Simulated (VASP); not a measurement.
A run of VASP 6.6.1 is set up as follows.

Contents of INCAR:

```
ALGO = Normal ; EDIFF = 1E-6
ENCUT = 520 ; GGA = PE
ISIF = 2 ; ISMEAR = -1
LASPH = True ; LCHARG = True
LELF = True ; LREAL = False
LVHAR = True ; LWAVE = False
NBANDS = 10 ; NELM = 80
PREC = Accurate ; SIGMA = 0.05
```

Contents of KPOINTS:

```
k-points
0
Gamma
  11 11 11
```

POSCAR

```
Cs
1.0
    4.9709918362      0.0000000000      0.0000000000
    0.0000000000      4.9709918362      0.0000000000
    0.0000000000      0.0000000000      5.0212038749
Cs
1
Direct
    0.0000000000      0.0000000000      0.0000000000
```

Potentials or basis: VASP PAW PBE potentials, release 64 (Cs_sv).

Command:

```console
$ cat potpaw_PBE.64/Cs_sv/POTCAR > POTCAR
$ mpirun -np 1 vasp_std > vasp.out
```

Problem. Estimate the pressure.

Solution. 0.1 GPa.

Problem. Estimate the band gap on the k mesh.

Solution. Zero (an odd number of electrons rules out a gap without spin polarisation).

Caveat: the cell differs from its parent crystal (x and y stretched by -1 %, z held); spin-orbit coupling is left out, which moves the levels of the heavy elements.

The PBE single point behind this took 2.1 min (wall time) on one MPI rank of Intel Xeon 8259CL. The host was shared with other jobs.
